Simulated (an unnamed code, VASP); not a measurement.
Cu: VASP beside the unnamed code

The input INCAR:

```
ALGO = Fast
DIPOL = 0.5 0.5 0.500
EDIFF = 1E-6
ENCUT = 520
GGA = PE
IDIPOL = 3
ISIF = 2
ISMEAR = 0
ISPIN = 2
LASPH = True
LCHARG = False
LDIPOL = True
LMAXMIX = 4
LORBIT = 11
LREAL = False
LWAVE = False
MAGMOM = 1 0 0 0 1
NBANDS = 40
NELM = 150
PREC = Accurate
SIGMA = 0.1
```

Contents of KPOINTS:

```
k-points
0
Gamma
  15 15 1
```

POSCAR

```
Cu
1.0
    2.5680103728      0.0000000000      0.0000000000
   -1.2840051864      2.2239622200      0.0000000000
    0.0000000000      0.0000000000     23.3870563155
Cu
5
Direct
    0.3333333333      0.6666666667      0.3206902100
    0.6666666667      0.3333333333      0.4103451050
    0.3333333333      0.6666666667      0.5000000000
    0.6666666667      0.3333333333      0.5896548950
    0.3333333333      0.6666666667      0.6793097900
```

Input for the unnamed code:

```yaml
crystal:
  lattice:
    - [2.5680103728, 0.0, 0.0]
    - [-1.2840051864, 2.22396222, 0.0]
    - [0.0, 0.0, 23.3870563155]
  atoms:
    - { symbol: Cu, position: [0.3333333333, 0.6666666667, 0.32069021], spin: 1.0 }
    - { symbol: Cu, position: [0.6666666667, 0.3333333333, 0.410345105] }
    - { symbol: Cu, position: [0.3333333333, 0.6666666667, 0.5] }
    - { symbol: Cu, position: [0.6666666667, 0.3333333333, 0.589654895] }
    - { symbol: Cu, position: [0.3333333333, 0.6666666667, 0.67930979], spin: 1.0 }
basis:
  ecutwfc: 420
kpoints:
  mp_grid: { grid: [15, 15, 1] }
hamiltonian:
  xc: pbe
scf:
  occupations: { method: gaussian, width: 0.1 }
output:
  forces: true
  stress: true
  eigenvalues: true
  populations: true
  write_density: true
  write_potential: true
  elf: true
  volumetric_format: npy
magnetization:
  spin_polarized: true
efield:
  axis: 3
  dipole_correction: true
  ramp_width: 0.04
```

Alike in both runs: task single point; functional PBE; k mesh 15 × 15 × 1; occupations gaussian, width 0.1 eV; collinear spin.

|  | VASP | unnamed code |
| --- | --- | --- |
| version | VASP 6.6.1 | unnamed code |
| potentials or method | VASP PAW PBE potentials, release 64 (Cu) | scalar-relativistic, plane waves, PAW |
| plane-wave cutoff (eV) | 520 | 420 |
| valence electrons in the cell | 55 | 95 |

VASP gave:

```
gap on the k mesh at the Fermi level (eV) : none
rms of the force components (eV/Å)        : 0.029
net moment per atom (μB)                  : 0.00
```

**Question.** Estimate the unnamed code's values.

**Answer.** gap on the k mesh at the Fermi level (eV): none; rms of the force components (eV/Å): 0.032; net moment per atom (μB): 0.00.

Atom by atom the forces differ by 0.007 eV/Å (rms over components). A gap of «none» marks a metal or a gap that the smearing closes. VASP's potentials hold 55 valence electrons a cell and the unnamed code's 95, so a difference there can come from the potentials and not from the codes. The unnamed code's warnings: seeded moment not kept, xc potential rough in thin density.

Time and hardware:

|  | VASP | unnamed code |
| --- | --- | --- |
| wall time | not given | 110 s |
| run on | 1 core | 1 thread |
| processor | virtual AMD Turin | Intel Xeon Platinum 8259CL (Skylake/Cascade Lake) |
| launch command | `mpirun -np 1 vasp_std > vasp.out` | `dft run input.yaml --threads 1 --pin off --max-ram 2560MiB --backend cpu --events-out ev --progress --plain --runs-dir out` |

Each time is that of a single run on a shared host, so it is rough. A time includes anything else that the run computed. The unnamed code was a development build.
